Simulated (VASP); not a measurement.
# TiCo (Pm-3m) in VASP: single point with PBE

Aim: the single point of TiCo with PBE.

Everything below comes from runs of VASP 6.6.1. Logs are shortened: lines on timing, memory, paths and dates and some standing lists are left out, and cuts for length are marked.

## Step 1: The cell of the first run

Symmetry: Pm-3m, No. 221, cubic system. The conventional cell has a = 2.986 Å, b = 2.986 Å, c = 2.986 Å, α = 90.00°, β = 90.00°, γ = 90.00°. Ti (site symmetry m-3m) has 8 Co at 2.59 Å and 6 Ti at 2.99 Å within 3.4 Å. Within 3.4 Å of Co (site symmetry m-3m) lie 8 Ti at 2.59 Å and 6 Co at 2.99 Å.

## Step 2: Single point, PBE, collinear spin, ferromagnetic start

Input file INCAR:

```
SYSTEM = TiCo
ALGO = Normal ; EDIFF = 1E-6
ENCUT = 600 ; GGA = PE
GGA_COMPAT = .FALSE. ; ISIF = 2
ISMEAR = 0 ; ISPIN = 2
LASPH = .TRUE. ; LCHARG = .TRUE.
LELF = .TRUE. ; LMAXMIX = 4
LORBIT = 11 ; LREAL = .FALSE.
LVHAR = .TRUE. ; LWAVE = .FALSE.
MAGMOM = 0 1.8 ; NBANDS = 22
NELM = 200 ; PREC = Accurate
SIGMA = 0.1
```

Input file KPOINTS:

```
k-points
0
G
  9 9 9
  0 0 0
```

Input file POSCAR:

```
TiCo
1.0
    2.9861110000      0.0000000000      0.0000000000
    0.0000000000      2.9861110000      0.0000000000
    0.0000000000      0.0000000000      2.9861110000
Ti Co
1 1
Direct
    0.0000000000      0.0000000000      0.0000000000
    0.5000000000      0.5000000000      0.5000000000
```

Potentials or basis: VASP PAW PBE potentials, release 64 (Ti_sv, Co).

The run is started by

```
$ cat potpaw_PBE.64/Ti_sv/POTCAR potpaw_PBE.64/Co/POTCAR > POTCAR
$ mpirun -np 1 vasp_std > vasp.out
```

OUTCAR:

```text
SYSTEM = TiCo
   EDIFF = 1E-6
   ENCUT = 600
   GGA = PE
   ISIF = 2
   ISMEAR = 0
   ISPIN = 2
   LASPH = .TRUE.
   LORBIT = 11
   LREAL = .FALSE.
   NELM = 200
   PREC = Accurate

 ion  position               nearest neighbor table
   1  0.000  0.000  0.000-   2 2.59   2 2.59   2 2.59   2 2.59   2 2.59   2 2.59   2 2.59   2 2.59

   2  0.500  0.500  0.500-   1 2.59   1 2.59   1 2.59   1 2.59   1 2.59   1 2.59   1 2.59   1 2.59

  LATTYP: Found a simple cubic cell.
 ALAT       =     2.9861110000

  Lattice vectors:

 A1 = (   2.9861110000,   0.0000000000,   0.0000000000)
 A2 = (   0.0000000000,   2.9861110000,   0.0000000000)
 A3 = (   0.0000000000,   0.0000000000,   2.9861110000)

Analysis of symmetry for initial positions (statically):
=====================================================================
 Subroutine PRICEL returns:
 Original cell was already a primitive cell.

 Routine SETGRP: Setting up the symmetry group for a
 simple cubic supercell.

 Subroutine GETGRP returns: Found 48 space group operations
 (whereof 48 operations were pure point group operations)
 out of a pool of 48 trial point group operations.

The static configuration has the point symmetry O_h .

Analysis of symmetry for dynamics (positions and initial velocities):
=====================================================================
 Subroutine PRICEL returns:
 Original cell was already a primitive cell.

 Routine SETGRP: Setting up the symmetry group for a
 simple cubic supercell.

 Subroutine GETGRP returns: Found 48 space group operations
 (whereof 48 operations were pure point group operations)
 out of a pool of 48 trial point group operations.

The dynamic configuration has the point symmetry O_h .

Analysis of structural, dynamic, and magnetic symmetry:
=====================================================================
 Subroutine PRICEL returns:
 Original cell was already a primitive cell.

 Routine SETGRP: Setting up the symmetry group for a
 simple cubic supercell.

 Subroutine GETGRP returns: Found 48 space group operations
 (whereof 48 operations were pure point group operations)
 out of a pool of 48 trial point group operations.

The overall configuration has the point symmetry O_h .

 Subroutine INISYM returns: Found 48 space group operations
 (whereof 48 operations are pure point group operations),
 and found     1 'primitive' translations

----------------------------------------------------------------------------------------

                                     Primitive cell

  volume of cell :      26.6267

  direct lattice vectors                    reciprocal lattice vectors
     2.986111000  0.000000000  0.000000000     0.334883733  0.000000000  0.000000000
     0.000000000  2.986111000  0.000000000     0.000000000  0.334883733  0.000000000
     0.000000000  0.000000000  2.986111000     0.000000000  0.000000000  0.334883733

  length of vectors
     2.986111000  2.986111000  2.986111000     0.334883733  0.334883733  0.334883733

  position of ions in fractional coordinates (direct lattice)
     0.000000000  0.000000000  0.000000000
     0.500000000  0.500000000  0.500000000

  ion indices of the primitive-cell ions
   primitive index   ion index
                 1           1
                 2           2

----------------------------------------------------------------------------------------

 KPOINTS: k-points

Automatic generation of k-mesh.
 Grid dimensions read from file:
 generate k-points for:    9    9    9

 Generating k-lattice:

  Cartesian coordinates                     Fractional coordinates (reciprocal lattice)
     0.037209304  0.000000000  0.000000000     0.111111111  0.000000000  0.000000000
     0.000000000  0.037209304  0.000000000     0.000000000  0.111111111  0.000000000
     0.000000000  0.000000000  0.037209304     0.000000000  0.000000000  0.111111111

  Length of vectors
     0.037209304  0.037209304  0.037209304

  Shift w.r.t. Gamma in fractional coordinates (k-lattice)
     0.000000000  0.000000000  0.000000000

 Subroutine IBZKPT returns following result:
 ===========================================

 Found     35 irreducible k-points:

 Following reciprocal coordinates:
            Coordinates               Weight
  0.000000  0.000000  0.000000      1.000000
  0.111111  0.000000  0.000000      6.000000
  0.222222  0.000000  0.000000      6.000000
  0.333333  0.000000  0.000000      6.000000
  0.444444  0.000000  0.000000      6.000000
  0.111111  0.111111  0.000000     12.000000
[... 16 lines left out ...]
  0.333333  0.333333  0.111111     24.000000
  0.444444  0.333333  0.111111     48.000000
 [... further k-points ...]
   k-points           NKPTS =     35   k-points in BZ     NKDIM =     35   number of bands    NBANDS=     22
   number of dos      NEDOS =    301   number of ions     NIONS =      2
   total plane-waves  NPLWV =  13824
   dimension x,y,z NGX =    24 NGY =   24 NGZ =   24
   dimension x,y,z NGXF=    48 NGYF=   48 NGZF=   48
   ions per type =               1   1
   NGX,Y,Z   is equivalent  to a cutoff of  13.36, 13.36, 13.36 a.u.
   NGXF,Y,Z  is equivalent  to a cutoff of  26.72, 26.72, 26.72 a.u.
 SYSTEM =  TiCo
   PREC   = accura    normal or accurate (medium, high low for compatibility)
   ISTART =      0    job   : 0-new  1-cont  2-samecut
   ICHARG =      2    charge: 1-file 2-atom 10-const
   ISPIN  =      2    spin polarized calculation?
   LNONCOLLINEAR =      F non collinear calculations
   LSORBIT =      F    spin-orbit coupling
   LASPH  =      T    aspherical Exc in radial PAW
   ENCUT  =  600.0 eV  44.10 Ry    6.64 a.u.   5.96  5.96  5.96*2*pi/ulx,y,z
   NELM   =    200;   NELMIN=  2; NELMDL= -5     # of ELM steps
   EDIFF  = 0.1E-05   stopping-criterion for ELM
   LREAL  =      F    real-space projection
   EDIFFG = 0.1E-04   stopping-criterion for IOM
   NSW    =      0    number of steps for IOM
   IBRION =     -1    ionic relax: 0-MD 1-quasi-New 2-CG
   NFREE  =      0    steps in history (QN), initial steepest desc. (CG)
   ISIF   =      2    stress and relaxation
   ISYM   =      2    0-nonsym 1-usesym 2-fastsym
   POTIM  = 0.5000    time-step for ionic-motion
   TEBEG  =    0.0;   TEEND  =   0.0 temperature during run
   PSTRESS=    0.0 pullay stress
   NELECT =      21.0000    total number of electrons
   NUPDOWN=      -1.0000    fix difference up-down
   EMIN   =  10.00;   EMAX   =-10.00  energy-range for DOS
   EFERMI =   0.00;   METHOD = LEGACY
   ISMEAR =     0;   SIGMA  =   0.10  broadening in eV -4-tet -1-fermi 0-gaus
   EFERMI_NEDOS =   21; number of points for ismear=-14 and -15
   IALGO  =     38    algorithm
   IMIX   =      4    mixing-type and parameters
     AMIX     =   0.40;   BMIX     =  1.00
     AMIX_MAG =   1.60;   BMIX_MAG =  1.00
  volume/ion in A,a.u.               =      13.31        89.84
  Fermi-wavevector in a.u.,A,eV,Ry     =   1.512546  2.858298 31.127354  2.287796
  Thomas-Fermi vector in A             =   2.622456
   LORBIT       =     11    0 simple, 1 ext, 2 COOP (PROOUT), +10 PAW based schemes
   GGA     = PE    functional components
   LHFCALC =     F    Hartree Fock is set to
   AEXX    =    0.0000 exact exchange contribution
   IVDW    =     0    specifies the selected vdW correction
   LEPSILON=     F    determine dielectric tensor
   LRPA    =     F    only Hartree local field effects (RPA)
 spin polarized calculation
 Gauss-broadening in eV      SIGMA  =   0.10
  energy-cutoff  :      600.00
  volume of cell :       26.63
 maximum number of plane-waves:       905
 NGX is ok and might be reduce to    24

 number of electron      20.9999983 magnetization       0.8000856

 Free energy of the ion-electron system (eV)
  ---------------------------------------------------
  ext. energy  EPLUGINS =         0.00000000
  ---------------------------------------------------
  free energy    TOTEN  =       -15.67944079 eV

  energy without entropy =      -15.66860655  energy(sigma->0) =      -15.67402367

 E-fermi :   9.9555     XC(G=0): -12.5741

 val. band max:        9.9470727126   @ k =   0.3333   0.2222   0.0000
 cond. band min:       9.9700308153   @ k =   0.3333   0.3333   0.1111
 fundamental gap:      0.0229581027
 Fermi energy:         9.9555159771

 spin component 1

 k-point     1 :       0.0000    0.0000    0.0000
  band No.  band energies     occupation
      1     -47.2192      1.00000
      2     -23.3128      1.00000
      3     -23.3128      1.00000
      4     -23.3128      1.00000
      5       2.2490      1.00000
      6       5.7825      1.00000
[... 14 lines left out ...]
     21      29.2554      0.00000
     22      30.8733      0.00000

 k-point     2 :       0.1111    0.0000    0.0000
  band No.  band energies     occupation
      1     -47.2155      1.00000
      2     -23.3483      1.00000
      3     -23.3102      1.00000
      4     -23.3102      1.00000
      5       2.4926      1.00000
      6       5.8782      1.00000
[... 14 lines left out ...]
     21      30.0479      0.00000
     22      30.2666      0.00000

 k-point     3 :       0.2222    0.0000    0.0000
  band No.  band energies     occupation
      1     -47.2062      1.00000
      2     -23.4374      1.00000
      3     -23.3037      1.00000
      4     -23.3037      1.00000
      5       3.1909      1.00000
      6       6.1442      1.00000
[... 14 lines left out ...]
     21      29.3283      0.00000
     22      30.6276      0.00000
[... 476 lines left out ...]
 k-point    23 :       0.3333    0.3333    0.1111
  band No.  band energies     occupation
      1     -47.1702      1.00000
      2     -23.5073      1.00000
      3     -23.4987      1.00000
      4     -23.3091      1.00000
      5       5.4702      1.00000
      6       6.4022      1.00000
[... 14 lines left out ...]
     21      27.3408      0.00000
     22      29.0226      0.00000

 k-point    24 :       0.4444    0.3333    0.1111
  band No.  band energies     occupation
      1     -47.1637      1.00000
      2     -23.5635      1.00000
      3     -23.4943      1.00000
      4     -23.3031      1.00000
      5       5.6882      1.00000
      6       6.2840      1.00000
[... 14 lines left out ...]
     21      26.7278      0.00000
     22      29.7350      0.00000

 [... further k-points ...]

 spin component 2

 k-point     1 :       0.0000    0.0000    0.0000
  band No.  band energies     occupation
      1     -47.2290      1.00000
      2     -23.3232      1.00000
      3     -23.3232      1.00000
      4     -23.3232      1.00000
      5       2.2318      1.00000
      6       6.4063      1.00000
[... 14 lines left out ...]
     21      29.4026      0.00000
     22      30.7540      0.00000

 k-point     2 :       0.1111    0.0000    0.0000
  band No.  band energies     occupation
      1     -47.2252      1.00000
      2     -23.3591      1.00000
      3     -23.3206      1.00000
      4     -23.3206      1.00000
      5       2.4759      1.00000
      6       6.5140      1.00000
[... 14 lines left out ...]
     21      30.1444      0.00000
     22      30.1893      0.00000

 k-point     3 :       0.2222    0.0000    0.0000
  band No.  band energies     occupation
      1     -47.2158      1.00000
      2     -23.4491      1.00000
      3     -23.3141      1.00000
      4     -23.3141      1.00000
      5       3.1767      1.00000
      6       6.7551      1.00000
[... 14 lines left out ...]
     21      29.1996      0.00000
     22      30.5805      0.00000
[... 476 lines left out ...]
 k-point    23 :       0.3333    0.3333    0.1111
  band No.  band energies     occupation
      1     -47.1795      1.00000
      2     -23.5199      1.00000
      3     -23.5113      1.00000
      4     -23.3197      1.00000
      5       5.6044      1.00000
      6       6.8154      1.00000
[... 14 lines left out ...]
     21      27.3899      0.00000
     22      29.0763      0.00000

 k-point    24 :       0.4444    0.3333    0.1111
  band No.  band energies     occupation
      1     -47.1730      1.00000
      2     -23.5767      1.00000
      3     -23.5068      1.00000
      4     -23.3137      1.00000
      5       5.9788      1.00000
      6       6.5533      1.00000
[... 14 lines left out ...]
     21      26.7619      0.00000
     22      29.7067      0.00000

 [... further k-points ...]

------------------------ aborting loop because EDIFF is reached ----------------------------------------

  FORCE on cell =-STRESS in cart. coord.  units (eV):
  Direction    XX          YY          ZZ          XY          YZ          ZX
  --------------------------------------------------------------------------------------
  -------------------------------------------------------------------------------------
  Total       -0.1926123     -0.1926123     -0.1926123      0.0000000     -0.0000000      0.0000000
  in kB      -11.5898228    -11.5898228    -11.5898228      0.0000000     -0.0000000      0.0000000
  external PRESSURE =     -11.5898228 kB  Pullay stress =       0.0000000 kB

 VOLUME and BASIS-vectors are now :
 -----------------------------------------------------------------------------
  energy-cutoff  :      600.00
  volume of cell :       26.63
      direct lattice vectors                 reciprocal lattice vectors
     2.986111000  0.000000000  0.000000000     0.334883733  0.000000000  0.000000000
     0.000000000  2.986111000  0.000000000     0.000000000  0.334883733  0.000000000
     0.000000000  0.000000000  2.986111000     0.000000000  0.000000000  0.334883733

 POSITION                                       TOTAL-FORCE (eV/Angst)
 -----------------------------------------------------------------------------------
      0.00000      0.00000      0.00000         0.000000      0.000000      0.000000
      1.49306      1.49306      1.49306         0.000000      0.000000      0.000000
 -----------------------------------------------------------------------------------
    total drift:                                0.000000      0.000000     -0.000000

  FREE ENERGIE OF THE ION-ELECTRON SYSTEM (eV)
  ---------------------------------------------------
  free  energy   TOTEN  =       -15.6794407901 eV

  energy  without entropy=      -15.6686065477  energy(sigma->0) =      -15.67402367

 total charge

# of ion       s       p       d       tot
------------------------------------------
    1        2.247   6.179   1.861  10.286
    2        0.524   0.458   7.307   8.288
--------------------------------------------------
tot          2.770   6.637   9.167  18.575

 magnetization (x)

# of ion       s       p       d       tot
------------------------------------------
    1       -0.003  -0.014  -0.013  -0.029
    2        0.025  -0.007   0.863   0.882
--------------------------------------------------
tot          0.023  -0.021   0.851   0.853
```

It took 61 s on 1 thread of Intel Xeon 8481C, shared host; peak memory 0.17 GiB.

What came out:

```
Free energy                                           : -15.6794 eV
Pressure                                              : -1.2 GPa
Net moment                                            : 0.80 μB per cell
Site moments                                          : Ti -0.03; Co +0.88 μB
Valence electrons inside the program's atomic spheres : Ti 10.29; Co 8.29
```
